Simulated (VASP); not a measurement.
Hf6InO16 (a cell with a defect): single point with PBE

The system is Hf6InO16 (a cell with a defect).

```
CELL_PARAMETERS angstrom
0.00000 5.06970 5.10173
5.29432 0.00000 5.10173
5.29432 5.06970 0.00000
ATOMIC_POSITIONS crystal
Hf 0.24921 0.01395 0.02074
Hf 0.78301 0.99401 0.46340
Hf 0.23034 0.05493 0.48008
Hf 0.71519 0.52940 0.00429
Hf 0.24119 0.51159 0.46315
Hf 0.76023 0.99335 0.96442
In 0.72621 0.51481 0.52962
O 0.97815 0.27027 0.10735
O 0.54134 0.85942 0.51976
O 0.40830 0.46834 0.64232
O 0.92260 0.91586 0.17515
O 0.10641 0.39403 0.36253
O 0.60820 0.90931 0.82707
O 0.36758 0.66978 0.11766
O 0.84819 0.15063 0.59430
O 0.13891 0.86536 0.39812
O 0.69261 0.32502 0.89822
O 0.41077 0.07648 0.14036
O 0.90189 0.61321 0.65748
O 0.21291 0.16706 0.71429
O 0.73034 0.65898 0.18744
O 0.07750 0.83356 0.78982
O 0.55772 0.28463 0.33960
```

```json
{
  "Program": "VASP 6.6.1",
  "Task": "single point",
  "Functional": "PBE",
  "Potentials or basis": "VASP PAW PBE potentials, release 64 (Hf_pv, In_d, O)",
  "Cutoff": "520 eV",
  "k mesh": "1 × 1 × 1",
  "Occupations": "fermi-dirac, width 0.01 eV",
  "Spin": "collinear spin",
  "Starting moments": "[0.0, 0.0, 0.0, 0.0, 0.0, 0.0, 0.0, 0.02, 0.0, 0.01, 0.0, 0.13, 0.04, 0.03, 0.02, 0.06, 0.13, 0.28, 0.14, 0.01, 0.15, 0.02, 0.03] μB",
  "Fixed moment": "1 μB"
}
```

```json
{
  "Largest force": "0.201 eV/Å",
  "Net moment": "1.00 μB per cell",
  "Site moments": "Hf -0.00, +0.00, -0.01 (each value once); In -0.00; O +0.03, +0.01, +0.21, +0.02, +0.00, +0.15, +0.37 (each value once) μB",
  "Valence electrons inside the program's atomic spheres": "Hf 8.67, 8.56, 8.58, 8.60 (each value once); In 11.37; O 5.10, 5.02, 5.11, 5.12, 5.16, 5.09, 5.15, 5.13, 5.00 (each value once)"
}
```

Forces in eV/Å, atoms in the order of the input:
```
Hf   0.036  0.055 -0.037
Hf  -0.018  0.009 -0.001
Hf   0.010 -0.008  0.004
Hf   0.021 -0.006 -0.055
Hf  -0.075 -0.040 -0.009
Hf   0.007 -0.024 -0.030
In   0.003  0.032  0.035
O   -0.058 -0.051 -0.027
O    0.090 -0.087  0.072
O   -0.034 -0.148 -0.085
O    0.058 -0.050  0.008
O    0.000  0.160  0.014
O    0.011  0.037  0.019
O    0.071  0.095  0.063
O   -0.110  0.091 -0.084
O   -0.001 -0.054 -0.014
O    0.017  0.107 -0.019
O   -0.053  0.008 -0.057
O    0.026  0.042  0.064
O   -0.008  0.025  0.006
O   -0.110 -0.154  0.067
O    0.073 -0.084  0.044
O    0.042  0.045  0.019
```

Wall time 4.8 min on 1 thread of Intel Xeon 8259CL (shared host), peak memory 0.53 GiB.

Caveat: the k points lie up to 1.06 Å⁻¹ apart; the cell carries a net charge on a neutralising background, which shifts energy and pressure; the total moment is fixed, so each spin has its own Fermi level.
